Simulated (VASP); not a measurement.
# GaN (P6_3mc) in VASP: a series of runs

GaN is run at these levels: LDA; tasks: single point.

Everything below comes from runs of VASP 6.6.1. Logs are shortened: lines on timing, memory, paths and dates and some standing lists are left out, and cuts for length are marked.

## (1) The cell of the first run

It takes space group P6_3mc (No. 186, hexagonal). The conventional cell has a = 3.146 Å, b = 3.146 Å, c = 10.145 Å, α = 90.00°, β = 90.00°, γ = 120.00°. Within 2.5 Å of Ga (site symmetry 3m) lie 4 N at 1.91 to 1.96 Å. Ga (site symmetry 3m) has 3 N at 1.90 Å within 2.5 Å. N (site symmetry 3m) has 4 Ga at 1.90 to 1.96 Å within 2.5 Å. N (site symmetry 3m) has 3 Ga at 1.91 Å within 2.5 Å.

## (2) Single point, LDA

INCAR

```
  PREC = Accurate
  ENCUT = 520
  EDIFF = 1E-7
  ISMEAR = -1
  SIGMA = 0.05
  LREAL = F
  LASPH = T
  NELM = 80
  ALGO = Normal
  ISIF = 2
  LWAVE = F
  LCHARG = F
  GGA = CA
  NBANDS = 46
```

KPOINTS

```
regular mesh
0
Gamma
  10 10 3
```

POSCAR

```
GaN
1.0
    3.1459778032      0.0000000000      0.0000000000
   -1.5729889016      2.7244966974      0.0000000000
    0.0000000000      0.0000000000     10.1454165942
Ga N
4 4
Direct
    0.0000000000      0.0000000000      0.7858680000
    0.6666666667      0.3333333333      0.0373490000
    0.3333333333      0.6666666667      0.5373490000
    0.0000000000      0.0000000000      0.2858680000
    0.0000000000      0.0000000000      0.0930380000
    0.6666666667      0.3333333333      0.3437450000
    0.0000000000      0.0000000000      0.5930380000
    0.3333333333      0.6666666667      0.8437450000
```

Potentials or basis: VASP PAW LDA potentials, release 64 (Ga_d, N).

Command:

```console
$ cat potpaw_LDA.64/Ga_d/POTCAR potpaw_LDA.64/N/POTCAR > POTCAR
$ mpirun -np 1 vasp_std > vasp.out
```

OUTCAR:

```text
PREC = Accurate
   ENCUT = 520
   EDIFF = 1E-7
   ISMEAR = -1
   LREAL = F
   LASPH = T
   NELM = 80
   ISIF = 2
   GGA = CA

 ion  position               nearest neighbor table
   1  0.000  0.000  0.786-   8 1.91   8 1.91   8 1.91   7 1.96
   2  0.667  0.333  0.037-   5 1.90   5 1.90   5 1.90
   3  0.333  0.667  0.537-   7 1.90   7 1.90   7 1.90
   4  0.000  0.000  0.286-   6 1.91   6 1.91   6 1.91   5 1.96
   5  0.000  0.000  0.093-   2 1.90   2 1.90   2 1.90   4 1.96
   6  0.667  0.333  0.344-   4 1.91   4 1.91   4 1.91
   7  0.000  0.000  0.593-   3 1.90   3 1.90   3 1.90   1 1.96
   8  0.333  0.667  0.844-   1 1.91   1 1.91   1 1.91

  LATTYP: Found a hexagonal cell.
 ALAT       =     3.1459778032
 C/A-ratio  =     3.2248849893

  Lattice vectors:

 A1 = (   3.1459778032,   0.0000000000,   0.0000000000)
 A2 = (  -1.5729889016,   2.7244966974,   0.0000000000)
 A3 = (   0.0000000000,   0.0000000000,  10.1454165942)

Analysis of symmetry for initial positions (statically):
=====================================================================
 Subroutine PRICEL returns:
 Original cell was already a primitive cell.

 Routine SETGRP: Setting up the symmetry group for a
 hexagonal supercell.

 Subroutine GETGRP returns: Found 12 space group operations
 (whereof  6 operations were pure point group operations)
 out of a pool of 24 trial point group operations.

The static configuration has the point symmetry C_3v.
 The point group associated with its full space group is C_6v.

Analysis of symmetry for dynamics (positions and initial velocities):
=====================================================================
 Subroutine PRICEL returns:
 Original cell was already a primitive cell.

 Routine SETGRP: Setting up the symmetry group for a
 hexagonal supercell.

 Subroutine GETGRP returns: Found 12 space group operations
 (whereof  6 operations were pure point group operations)
 out of a pool of 24 trial point group operations.

The dynamic configuration has the point symmetry C_3v.
 The point group associated with its full space group is C_6v.

 Subroutine INISYM returns: Found 12 space group operations
 (whereof  6 operations are pure point group operations),
 and found     1 'primitive' translations
[... 101 lines left out ...]
   ISPIN  =      1    spin polarized calculation?
   LNONCOLLINEAR =      F non collinear calculations
   LSORBIT =      F    spin-orbit coupling
   LASPH  =      T    aspherical Exc in radial PAW
   ENCUT  =  520.0 eV  38.22 Ry    6.18 a.u.   5.85  5.85 18.86*2*pi/ulx,y,z
   NELM   =     80;   NELMIN=  2; NELMDL= -5     # of ELM steps
   EDIFF  = 0.1E-06   stopping-criterion for ELM
   LREAL  =      F    real-space projection
   EDIFFG = 0.1E-05   stopping-criterion for IOM
   NSW    =      0    number of steps for IOM
   IBRION =     -1    ionic relax: 0-MD 1-quasi-New 2-CG
   NFREE  =      0    steps in history (QN), initial steepest desc. (CG)
   ISIF   =      2    stress and relaxation
   ISYM   =      2    0-nonsym 1-usesym 2-fastsym
   POTIM  = 0.5000    time-step for ionic-motion
   TEBEG  =    0.0;   TEEND  =   0.0 temperature during run
   PSTRESS=    0.0 pullay stress
   NELECT =      72.0000    total number of electrons
   NUPDOWN=      -1.0000    fix difference up-down
   EMIN   =  10.00;   EMAX   =-10.00  energy-range for DOS
   EFERMI =   0.00;   METHOD = LEGACY
   ISMEAR =    -1;   SIGMA  =   0.05  broadening in eV -4-tet -1-fermi 0-gaus
   EFERMI_NEDOS =   21; number of points for ismear=-14 and -15
   IALGO  =     38    algorithm
   IMIX   =      4    mixing-type and parameters
     AMIX     =   0.40;   BMIX     =  1.00
     AMIX_MAG =   1.60;   BMIX_MAG =  1.00
  volume/ion in A,a.u.               =      10.87        73.35
  Fermi-wavevector in a.u.,A,eV,Ry     =   1.537264  2.905007 32.153014  2.363180
  Thomas-Fermi vector in A             =   2.643797
   LORBIT       =      0    0 simple, 1 ext, 2 COOP (PROOUT), +10 PAW based schemes
   GGA     = CA    functional components
   LHFCALC =     F    Hartree Fock is set to
   AEXX    =    0.0000 exact exchange contribution
   IVDW    =     0    specifies the selected vdW correction
   LEPSILON=     F    determine dielectric tensor
   LRPA    =     F    only Hartree local field effects (RPA)
 non-spin polarized calculation
  energy-cutoff  :      520.00
  volume of cell :       86.96
 maximum number of plane-waves:      2359
 NGX is ok and might be reduce to    24

 number of electron      72.0000057 magnetization

 Free energy of the ion-electron system (eV)
  ---------------------------------------------------
  ext. energy  EPLUGINS =         0.00000000
  ---------------------------------------------------
  free energy    TOTEN  =       -53.43087119 eV

  energy without entropy =      -53.43087116  energy(sigma->0) =      -53.43087118

 E-fermi :   6.7804     XC(G=0): -12.4728

 val. band max:        6.1023787041   @ k =   0.0000   0.0000   0.0000
 cond. band min:       7.4053203579   @ k =   0.0000   0.0000   0.0000
 fundamental gap:      1.3029416538
 Fermi energy:         6.7804026990

 k-point     1 :       0.0000    0.0000    0.0000
  band No.  band energies     occupation
      1     -10.6541      2.00000
      2     -10.2871      2.00000
      3      -9.5088      2.00000
      4      -9.3449      2.00000
      5      -8.3961      2.00000
      6      -8.3961      2.00000
[... 1165 lines left out ...]
     45      15.2362      0.00000
     46      15.7858      0.00000

 [... further k-points ...]
[... 5 lines left out ...]
  --------------------------------------------------------------------------------------
  -------------------------------------------------------------------------------------
  Total       -0.6937339     -0.6937339      2.4706919      0.0000000     -0.0000000      0.0000000
  in kB      -12.7817892    -12.7817892     45.5215824      0.0000000     -0.0000000      0.0000000
  external PRESSURE =       6.6526680 kB  Pullay stress =       0.0000000 kB

 VOLUME and BASIS-vectors are now :
 -----------------------------------------------------------------------------
  energy-cutoff  :      520.00
  volume of cell :       86.96
      direct lattice vectors                 reciprocal lattice vectors
     3.145977803  0.000000000  0.000000000     0.317866197  0.183520134  0.000000000
    -1.572988902  2.724496697  0.000000000     0.000000000  0.367040269  0.000000000
     0.000000000  0.000000000 10.145416594     0.000000000  0.000000000  0.098566677

 POSITION                                       TOTAL-FORCE (eV/Angst)
 -----------------------------------------------------------------------------------
      0.00000      0.00000      7.97296        -0.000000      0.000000     -0.020241
      1.57299      0.90817      0.37892         0.000000      0.000000     -0.354836
     -0.00000      1.81633      5.45163        -0.000000      0.000000     -0.354836
      0.00000      0.00000      2.90025         0.000000      0.000000     -0.020241
      0.00000      0.00000      0.94391         0.000000     -0.000000     -0.161083
      1.57299      0.90817      3.48744         0.000000     -0.000000      0.536160
      0.00000      0.00000      6.01662        -0.000000      0.000000     -0.161083
     -0.00000      1.81633      8.56014        -0.000000      0.000000      0.536160
 -----------------------------------------------------------------------------------
    total drift:                               -0.000000     -0.000000      0.002202

  FREE ENERGIE OF THE ION-ELECTRON SYSTEM (eV)
  ---------------------------------------------------
  free  energy   TOTEN  =       -53.4308711939 eV

  energy  without entropy=      -53.4308711577  energy(sigma->0) =      -53.43087118
```

OSZICAR:

```text
N       E                     dE             d eps       ncg     rms          rms(c)
DAV:   1     0.800182723108E+03    0.80018E+03   -0.32655E+04  2852   0.297E+03
DAV:   2     0.998608876772E+02   -0.70032E+03   -0.66499E+03  2616   0.730E+02
DAV:   3    -0.506359733135E+02   -0.15050E+03   -0.14574E+03  3018   0.221E+02
DAV:   4    -0.615657599009E+02   -0.10930E+02   -0.10808E+02  3114   0.630E+01
DAV:   5    -0.619904881503E+02   -0.42473E+00   -0.42366E+00  3294   0.122E+01    0.154E+01
DAV:   6    -0.533757614961E+02    0.86147E+01   -0.26220E+01  4866   0.660E+01    0.419E+00
DAV:   7    -0.535719735720E+02   -0.19621E+00   -0.40917E+00  2842   0.104E+01    0.368E+00
DAV:   8    -0.534543491225E+02    0.11762E+00   -0.40134E-01  3954   0.842E+00    0.106E+00
DAV:   9    -0.534299846086E+02    0.24365E-01   -0.11545E-01  3934   0.393E+00    0.405E-01
DAV:  10    -0.534312010161E+02   -0.12164E-02   -0.14584E-02  2966   0.908E-01    0.249E-01
DAV:  11    -0.534308622497E+02    0.33877E-03   -0.18119E-03  3748   0.698E-01    0.786E-02
DAV:  12    -0.534308712220E+02   -0.89723E-05   -0.49791E-04  3134   0.158E-01    0.372E-02
DAV:  13    -0.534308744360E+02   -0.32140E-05   -0.11092E-04  4054   0.177E-01    0.287E-02
DAV:  14    -0.534308726109E+02    0.18251E-05   -0.40070E-05  3856   0.750E-02    0.140E-02
DAV:  15    -0.534308717224E+02    0.88849E-06   -0.49406E-06  4376   0.250E-02    0.708E-03
DAV:  16    -0.534308712923E+02    0.43011E-06   -0.23018E-06  3754   0.118E-02    0.397E-03
DAV:  17    -0.534308711939E+02    0.98389E-07   -0.51951E-07  2964   0.655E-03
   1 F= -.53430871E+02 E0= -.53430871E+02  d E =-.361510E-07
```

It took 82 s on 1 thread of AMD EPYC 9R45 (Zen 5), shared host; peak memory 0.19 GiB.

What came out:

* Free energy: -53.4309 eV
* Pressure: 0.7 GPa
* Largest force: 0.536 eV/Å
* Band gap on the k mesh: 1.30 eV

Forces on the atoms (eV/Å):
```
Ga   0.000  0.000 -0.020
Ga   0.000  0.000 -0.355
Ga   0.000  0.000 -0.355
Ga   0.000  0.000 -0.020
N    0.000  0.000 -0.161
N    0.000  0.000  0.536
N    0.000  0.000 -0.161
N    0.000  0.000  0.536
```

Levels at points of the mesh, in eV from the valence-band top:
```
           k point  band 33  band 34  band 35  band 36  band 37  band 38  band 39  band 40
(0.00, 0.00, 0.00)    -0.59    -0.56    -0.56     0.00     1.30     3.75     3.85     3.93
(0.50, 0.00, 0.00)    -2.32    -2.10    -1.60    -0.85     2.02     2.54     4.84     4.92
```

Caveat: the stress differs along the axes, from -1 to 5 GPa.

(Continued in part 2 of 2.)
